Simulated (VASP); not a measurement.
Yb, 1 atom in the cell. Symmetry: Pm-3m, No. 221, cubic system. Conventional cell: a = 3.390 Å, b = 3.390 Å, c = 3.390 Å, α = 90.00°, β = 90.00°, γ = 90.00°. Within 4.5 Å of Yb (site symmetry m-3m) lie 6 Yb at 3.39 Å. This isn't the form of Yb at room conditions, which is fcc.

- Program: VASP 6.6.1
- Task: single point
- Functional: PBE
- Potentials or basis: VASP PAW PBE potentials, release 64 (Yb)
- Cutoff: 600 eV
- k mesh: 9 × 9 × 9
- Occupations: fermi-dirac, width 0.1 eV
- Spin: no spin polarisation
- Dipole correction: no
- Further INCAR settings: ALGO = Normal; EDIFF = 1e-06; NBANDS = 18

Potentials or basis: VASP PAW PBE potentials, release 64 (Yb).

The run is started by

```bash
$ cat potpaw_PBE.64/Yb/POTCAR > POTCAR
$ mpirun -np 1 vasp_std > vasp.out
```

Hardware: 1 thread of Intel Xeon 8481C, on a shared host.

Task: Estimate the wall time of this run.

Result: It took 56 s on 1 thread of Intel Xeon 8481C, with other jobs on the host, peak memory 0.18 GiB. Counts: scf iterations 29, k points 35.
